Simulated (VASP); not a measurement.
A run of VASP 6.6.1 is set up as follows.

Contents of POSCAR:

```
BeS
1.0
    0.0000000000      4.8686124607      4.8686124607
    4.8686124607      0.0000000000      4.8686124607
    4.8686124607      4.8686124607      0.0000000000
Be S
8 8
Direct
   -0.0063276755      0.0135102148      0.0112452984
    0.0087065874     -0.0148580321      0.4954218516
    0.0098151168      0.5044459833     -0.0014051231
   -0.0231508466      0.4998250569      0.5097521152
    0.5111004460      0.0049278927      0.0034482104
    0.5036722515     -0.0079675678      0.5125242603
    0.5090429809      0.4725103956      0.0024438174
    0.5181891186      0.4865842207      0.4856476089
    0.1433765792      0.1485587538      0.1029328179
    0.1202260407      0.1156138437      0.6307318614
    0.1212305364      0.6332528056      0.1297103651
    0.1100524029      0.6257212963      0.6137417024
    0.6296658493      0.1139357475      0.1453609228
    0.6379472643      0.1276425275      0.6287631280
    0.6224974825      0.6180257772      0.1186188066
    0.6062763311      0.6287806895      0.6247774956
```

File INCAR.step1:

```
SYSTEM = BeS
PREC = Accurate
ENCUT = 520
ISMEAR = -1
SIGMA = 0.039
LREAL = Auto
LASPH = .TRUE.
NELM = 100
NBANDS = 46
GGA = PE
ALGO = Normal
EDIFF = 1E-4
LWAVE = .TRUE.
LCHARG = .FALSE.
```

The input INCAR.step2:

```
SYSTEM = BeS
PREC = Accurate
ENCUT = 520
EDIFF = 1E-6
ISMEAR = -1
SIGMA = 0.039
LREAL = Auto
LASPH = .TRUE.
NELM = 100
ALGO = Normal
ISIF = 2
LWAVE = .FALSE.
LCHARG = .FALSE.
METAGGA = R2SCAN
LMIXTAU = .TRUE.
NBANDS = 46
ISTART = 1
```

The input KPOINTS:

```
Automatic mesh
0
G
  2 2 2
  0 0 0
```

Potentials or basis: VASP PAW PBE potentials, release 64 (Be, S).

Run with:

```sh
$ cat potpaw_PBE.64/Be/POTCAR potpaw_PBE.64/S/POTCAR > POTCAR
$ cp INCAR.step1 INCAR
$ mpirun -np 1 vasp_std > vasp.out
$ cp INCAR.step2 INCAR
$ mpirun -np 1 vasp_std > vasp.out
```

Problem. Estimate the band gap on the k mesh.

Solution. 3.16 eV, direct.

Problem. What does it give for the largest force?

Solution. 1.581 eV/Å.

Problem. Predict the pressure.

Solution. 1.2 GPa.

Forces on the atoms (eV/Å):
```
Be  -0.919  0.271  0.367
Be   0.356 -0.185  0.657
Be   0.377 -0.921  0.220
Be  -0.660  0.078  0.155
Be  -0.564 -0.035 -0.413
Be   0.794 -0.200 -0.130
Be   1.076 -0.689  0.427
Be   0.682 -0.788 -0.197
S   -0.135  0.613 -1.451
S    0.297  0.080  0.402
S   -0.291  0.071 -0.142
S   -0.009  1.215  0.394
S   -0.265 -0.276  0.001
S   -0.624 -0.220 -0.720
S    0.148  0.298  0.686
S   -0.263  0.687 -0.253
```

Caveat: the k points lie up to 0.56 Å⁻¹ apart; the PAW data sets were made with another functional, which shifts forces and pressure a little. r2SCAN opens gaps a little over a GGA but as a rule still falls short of measured ones.

Run time: the r2SCAN single point behind this (16 atoms in its input) needed 12 min of wall time on one MPI rank of AMD EPYC 7R43 (Zen 3). The host was shared, so the time is rough.
